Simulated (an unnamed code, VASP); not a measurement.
**Two plane-wave programs on Ta**

```
Ta
1.0
     2.86807    0.00000    0.00000
    -1.43403    2.48382    0.00000
     0.00000    0.00000    5.08683
Ta
2
Direct
  0.33333 0.66667 0.25000
  0.66667 0.33333 0.75000
```

Alike in both runs: functional PBEsol; k mesh 17 × 17 × 9; occupations fermi-dirac, width 0.05 eV; no spin polarisation.

The unnamed code relaxed the structure, and its values are those at the end. VASP's run is a single point on that final structure, the one shown.

|  | VASP | unnamed code |
| --- | --- | --- |
| version | VASP 6.6.1 | unnamed code |
| potentials or method | VASP PAW PBE potentials, release 64 (Ta_pv) | PAW with the unnamed code's default frozen-core files, scalar-relativistic |
| plane-wave cutoff (eV) | 520 | 420 |
| valence electrons in the cell | 22 | 26 |

VASP gave:

| Quantity | Value |
| --- | --- |
| pressure (GPa) | 0.1 |

Question: Which values does the unnamed code return?

Answer: Pressure (GPa): 0.0.

VASP's potentials were made for PBE, not for PBEsol. The functional is the same, so the differences come from potentials, cutoffs and numerics. VASP's potentials hold 22 valence electrons a cell and the unnamed code's 26, so a difference there can come from the potentials and not from the codes.

Neither program's run includes spin-orbit coupling.

Cost of the runs:

|  | unnamed code | VASP |
| --- | --- | --- |
| wall time | 9.8 s | not given |
| run on | 2 threads | 1 core |
| processor | Intel Xeon 6975P-C (Granite Rapids) | AMD EPYC 9R45 (Zen 5) |
| launch command | `dft run input.yaml --threads 2 --pin off --max-ram 4096MiB --backend cpu --events-out ev --progress --plain --runs-dir out` | `mpirun -np 1 vasp_std > vasp.out` |

Each run was timed once on a host shared with other jobs, which can slow it. The unnamed code's time covers its whole relaxation, of 8 steps. The unnamed code was a development build. These times show the scale of the cost.
